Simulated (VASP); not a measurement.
# Mo (C2/m) in VASP: further runs, part 2 of 2

VASP 6.6.1.

### 4 Single point, PBEsol

This run uses another cell than the first one, of 14.39 Å³/atom.

The input, INCAR:

```
PREC = Accurate ; ENCUT = 520
EDIFF = 1E-6 ; ISMEAR = -1
SIGMA = 0.05 ; LREAL = F
LASPH = T ; NELM = 80
ALGO = Normal ; ISIF = 2
LWAVE = F ; LCHARG = F
GGA = PS ; NBANDS = 13
```

The input, KPOINTS:

```
Automatic mesh
0
Gamma
  11 11 10
```

The input, POSCAR:

```
Mo
1.0
    2.9193383978     -0.0001275675     -0.9105740286
   -1.4588677185      2.1781919045      0.4575790627
   -0.8215791899     -0.0023533678      2.5187499091
Mo
1
Direct
    0.0000000000      0.0000000000      0.5000000000
```

Potentials or basis: VASP PAW PBE potentials, release 64 (Mo_sv).

The run is started by

```
$ cat potpaw_PBE.64/Mo_sv/POTCAR > POTCAR
$ mpirun -np 1 vasp_std > vasp.out
```

OUTCAR:

```text
PREC = Accurate
   ENCUT = 520
   EDIFF = 1E-6
   ISMEAR = -1
   LREAL = F
   LASPH = T
   NELM = 80
   ISIF = 2
   GGA = PS

 ion  position               nearest neighbor table
   1  0.000  0.000  0.500-

  LATTYP: Found a base centered monoclinic cell.
 ALAT       =     3.0580519549
 B/A-ratio  =     1.4245209083
 C/A-ratio  =     0.8643610998
 COS(beta)  =    -0.5764658647

  Lattice vectors:

 A1 = (  -1.4588677185,   2.1781919045,   0.4575790627)
 A2 = (  -1.4604706793,  -2.1780643370,   0.4529949659)
 A3 = (   2.0977592079,  -0.0024809353,   1.6081758805)

Analysis of symmetry for initial positions (statically):
=====================================================================
 Subroutine PRICEL returns:
 Original cell was already a primitive cell.

 Routine SETGRP: Setting up the symmetry group for a
 base centered monoclinic supercell.

 Subroutine GETGRP returns: Found  4 space group operations
 (whereof  4 operations were pure point group operations)
 out of a pool of  4 trial point group operations.

[... 160 lines left out ...]

 val. band max:       13.8308011816   @ k =   0.0909   0.0909   0.1000
 cond. band min:      13.8496518789   @ k =   0.0000   0.0909   0.2000
 fundamental gap:      0.0188506972
 Fermi energy:        13.8388819053

 k-point     1 :       0.0000    0.0000    0.0000
  band No.  band energies     occupation
      1     -47.3615      2.00000
      2     -20.4353      2.00000
      3     -20.4315      2.00000
      4     -20.4174      2.00000
      5       6.3083      2.00000
      6      12.2367      2.00000
      7      12.2930      2.00000
      8      12.4144      2.00000
      9      15.6279      0.00000
     10      15.6778      0.00000
     11      28.6653      0.00000
     12      28.8072      0.00000
     13      28.8104      0.00000
[... 354 lines left out ...]
  band No.  band energies     occupation
      1     -47.0982      2.00000
      2     -21.6626      2.00000
      3     -20.8325      2.00000
      4     -20.5622      2.00000
      5       9.2037      2.00000
      6      10.8836      2.00000
      7      11.4302      2.00000
      8      14.7549      0.00000
      9      16.3688      0.00000
     10      17.1623      0.00000
     11      29.1107      0.00000
     12      30.2962      0.00000
     13      33.1910      0.00000

 [... further k-points ...]
[... 5 lines left out ...]
  --------------------------------------------------------------------------------------
  -------------------------------------------------------------------------------------
  Total        1.8570585      1.8596663      1.8626748     -0.0000076     -0.0000098     -0.0009068
  in kB      206.8145288    207.1049511    207.4400018     -0.0008452     -0.0010893     -0.1009842
  external PRESSURE =     207.1198272 kB  Pullay stress =       0.0000000 kB

 VOLUME and BASIS-vectors are now :
 -----------------------------------------------------------------------------
  energy-cutoff  :      520.00
  volume of cell :       14.39
      direct lattice vectors                 reciprocal lattice vectors
     2.919338398 -0.000127567 -0.910574029     0.381426886  0.229283407  0.124630071
    -1.458867719  2.178191905  0.457579063     0.000171287  0.459109242  0.000484835
    -0.821579190 -0.002353368  2.518749909     0.137861658 -0.000515836  0.441990311

 POSITION                                       TOTAL-FORCE (eV/Angst)
 -----------------------------------------------------------------------------------
     -0.41079     -0.00118      1.25937         0.000000     -0.000000      0.000000
 -----------------------------------------------------------------------------------
    total drift:                               -0.000000      0.000000     -0.000000

  FREE ENERGIE OF THE ION-ELECTRON SYSTEM (eV)
  ---------------------------------------------------
  free  energy   TOTEN  =       -11.7081322061 eV

  energy  without entropy=      -11.7008607772  energy(sigma->0) =      -11.70449649
```

stdout:

```text
POSCAR found type information on POSCAR Mo
 POSCAR found :  1 types and       1 ions
 scaLAPACK will be used
 -----------------------------------------------------------------------------
|                                                                             |
|                                                                             |
|     You enforced a specific xc type in the INCAR file but a different       |
|     I HOPE YOU KNOW WHAT YOU ARE DOING!                                     |
|                                                                             |
 -----------------------------------------------------------------------------

 LDA part: xc-table for (Slater+PW92), standard interpolation
 POSCAR, INCAR and KPOINTS ok, starting setup
 FFT: planning ... GRIDC
 FFT: planning ... GRID_SOFT
 FFT: planning ... GRID
 WAVECAR not read
 entering main loop
```

Wall time 17 s (1 thread of Intel Xeon Platinum 8559C (Emerald Rapids), shared host); peak memory 0.17 GiB.

What came out:

```
Free energy            : -11.7081 eV
Pressure               : 20.7 GPa
Band gap on the k mesh : zero (bands 7 and 8 overlap by 5.46 eV)
```

Levels at points of the mesh, in eV from the Fermi level:
| k point | band 4 | band 5 | band 6 | band 7 | band 8 | band 9 | band 10 | band 11 |
| --- | --- | --- | --- | --- | --- | --- | --- | --- |
| (0.00, 0.00, 0.00) | -34.26 | -7.53 | -1.60 | -1.55 | -1.42 | 1.79 | 1.84 | 14.83 |
| (0.00, 0.00, 0.50) | -34.28 | -5.87 | -3.76 | 1.83 | 2.02 | 2.52 | 5.45 | 12.04 |

Caveat: the cell stands under pressure; the PAW data sets were made with another functional, which shifts forces and pressure a little.

### 5 Single point, PBEsol

This run uses another cell than the first one, of 14.83 Å³/atom.

The input, INCAR:

```
  ALGO = Normal
  EDIFF = 1E-6
  ENCUT = 520
  GGA = PS
  ISIF = 2
  ISMEAR = -1
  LASPH = T
  LCHARG = T
  LELF = T
  LREAL = F
  LVHAR = T
  LWAVE = F
  NBANDS = 13
  NELM = 60
  PREC = Accurate
  SIGMA = 0.05
```

The input, KPOINTS:

```
k-points
0
Gamma
  11 11 10
```

The input, POSCAR:

```
Mo
1.0
    2.9519458011     -0.0000858801     -0.9166287148
   -1.4751434260      2.2021546370      0.4606343541
   -0.8272049915     -0.0023875310      2.5383275671
Mo
1
Direct
    0.0000000000      0.0000000000      0.5000000000
```

The run is started by

```
$ cat potpaw_PBE.64/Mo_sv/POTCAR > POTCAR
$ mpirun -np 1 vasp_std > vasp.out
```

Wall time 18 s (1 thread of Intel Xeon Platinum 8559C (Emerald Rapids), shared host); peak memory 0.17 GiB.

It converged, with:

```yaml
Free_energy: -11.7515 eV
Pressure: 10.6 GPa
Band_gap_on_the_k_mesh: zero (bands 7 and 8 overlap by 5.20 eV)
```

Stress tensor (GPa, compression positive):
```
10.61  0.00  0.00
 0.00 10.58  0.00
 0.00  0.00 10.67
```

Levels at points of the mesh, in eV from the Fermi level:
```tsv
k point	band 3	band 4	band 5	band 6	band 7	band 8	band 9	band 10	band 11	band 12
(0.00, 0.00, 0.00)	-34.33	-34.32	-7.43	-1.54	-1.46	-1.33	1.76	1.79	14.80	14.93
(0.00, 0.00, 0.50)	-34.88	-34.35	-5.66	-3.59	1.77	1.92	2.42	5.24	11.99	12.62
```

Caveat: the cell stands under pressure; the PAW data sets were made with another functional, which shifts forces and pressure a little.

### 6 Overview

```tsv
level	cell	k mesh	cutoff (eV)	grid for exact exchange (PRECFOCK)	share of exact exchange	gap on the mesh (eV)	pressure (GPa)
B3LYP	a = 3.157, b = 2.728, c = 2.730 Å, angles 71.1, 124.0, 125.4°, 1 atom	6 × 6 × 5	400	Normal	0.2	none	0.3
PBEsol	a = 3.029, b = 2.636, c = 2.630 Å, angles 70.5, 125.5, 125.1°, 1 atom	11 × 11 × 10	520	-	-	none	30.8
PBEsol	a = 3.058, b = 2.661, c = 2.649 Å, angles 70.6, 125.4, 125.1°, 1 atom	11 × 11 × 10	520	-	-	none	20.7
PBEsol	a = 3.091, b = 2.690, c = 2.670 Å, angles 70.6, 125.3, 125.1°, 1 atom	11 × 11 × 10	520	-	-	none	10.6
```

Alike in all rows: task single point; potentials or basis VASP PAW PBE potentials, release 64 (Mo_sv); no spin polarisation; smearing fermi-dirac 0.05 eV.

Caveats: some runs use coarse meshes; the PAW data sets were made with another functional, which shifts forces and pressure a little; the cell stands under pressure (at least some runs).

Total energies depend on the potentials used, so only differences within one code and one set of settings carry meaning.

The gap in the log of VASP goes by the Fermi energy; the results here count the filled bands.